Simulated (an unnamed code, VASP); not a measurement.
FeO: VASP beside the unnamed code

```xyz
2
Lattice="0.0000 2.2582 2.2582 2.2582 0.0000 2.2582 2.2582 2.2582 0.0000" Properties=species:S:1:pos:R:3 pbc="T T T"
Fe    0.0000    0.0000    0.0000
O     2.2582    2.2582    2.2582
```

Alike in both runs: task single point; functional LDA; k mesh 11 × 11 × 11; occupations tetrahedron; collinear spin; Hubbard terms Fe d U = 2.0 eV.

|  | VASP | unnamed code |
| --- | --- | --- |
| version | VASP 6.6.1 | unnamed code |
| potentials or method | VASP PAW LDA potentials, release 64 (Fe, O) | JTH PAW LDA |
| plane-wave cutoff (eV) | 520 | 1380 |
| valence electrons in the cell | 14 | 22 |

The unnamed code gave:

- gap on the k mesh at the Fermi level (eV): none
- net moment per atom (μB): 2.00
- size of the moment on the site where the two differ most (μB): 3.52

Q: What did VASP give for the same quantities?

A: gap on the k mesh at the Fermi level (eV): none; net moment per atom (μB): 2.00; size of the moment on the site where the two differ most (μB): 3.69.

LDA's correlation is that of Perdew and Zunger in VASP and of Perdew and Wang (1992) in the unnamed code. Site moments also hang on the region over which each program counts them. The programs project onto different local orbitals, so the same U acts differently, and such runs can settle in different states. A gap of «none» marks a metal or a gap that the smearing closes. VASP's potentials hold 14 valence electrons a cell and the unnamed code's 22, so a difference there can come from the potentials and not from the codes.

Noted on the unnamed code's run: the magnetic or orbital state may not be the lowest.

Run times:

|  | VASP | unnamed code |
| --- | --- | --- |
| wall time | not given | 9.9 s |
| run on | 1 core | 1 thread |
| processor | Intel Xeon 6975P-C (Granite Rapids) | Arm Neoverse V2 |
| launch command | `mpirun -np 1 vasp_std > vasp.out` | `dft run input.yaml --threads 1 --pin off --max-ram 2560MiB --backend cpu --events-out ev --progress --plain --runs-dir out` |

Each run was timed once on a host shared with other jobs, which can slow it. A run may also have computed things that aren't shown. The unnamed code was a development build.
